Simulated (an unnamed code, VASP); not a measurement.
Mo in VASP and in the unnamed code

```
CELL_PARAMETERS angstrom
-1.58159 1.58159 1.58159
1.58159 -1.58159 1.58159
1.58159 1.58159 -1.58159
ATOMIC_POSITIONS crystal
Mo 0.00000 0.00000 0.00000
```

Alike in both runs: functional PBE; k mesh 8 × 8 × 8; occupations gaussian, width 0.1 eV; no spin polarisation.

The unnamed code relaxed the structure, and its values are those at the end. VASP's run is a single point on that final structure, the one shown.

|  | VASP | unnamed code |
| --- | --- | --- |
| version | VASP 6.6.1 | unnamed code |
| potentials or method | VASP PAW PBE potentials, release 64 (Mo_sv) | scalar-relativistic, plane waves, PAW |
| plane-wave cutoff (eV) | 500 | 600 |
| valence electrons in the cell | 14 | 14 |

```tsv
	VASP	unnamed code	unnamed code less VASP
gap on the k mesh at the Fermi level (eV)	none	none	-
pressure (GPa)	0.5	0.0	-0.53
```

A gap of «none» marks a metal or a gap that the smearing closes. With one functional, cell and mesh, what is left measures potentials, basis and numerics.

Time and hardware:

- unnamed code: 6.3 s of wall time on 4 threads of an AMD EPYC (Zen 3), started by `dft run input.yaml --threads 4 --pin off --max-ram 12288MiB --backend cpu --events-out ev --progress --plain --runs-dir out`.

Each time is that of a single run on a host shared with other jobs, which can slow it. The unnamed code's time covers its whole relaxation, of 5 steps. The unnamed code was a development build.
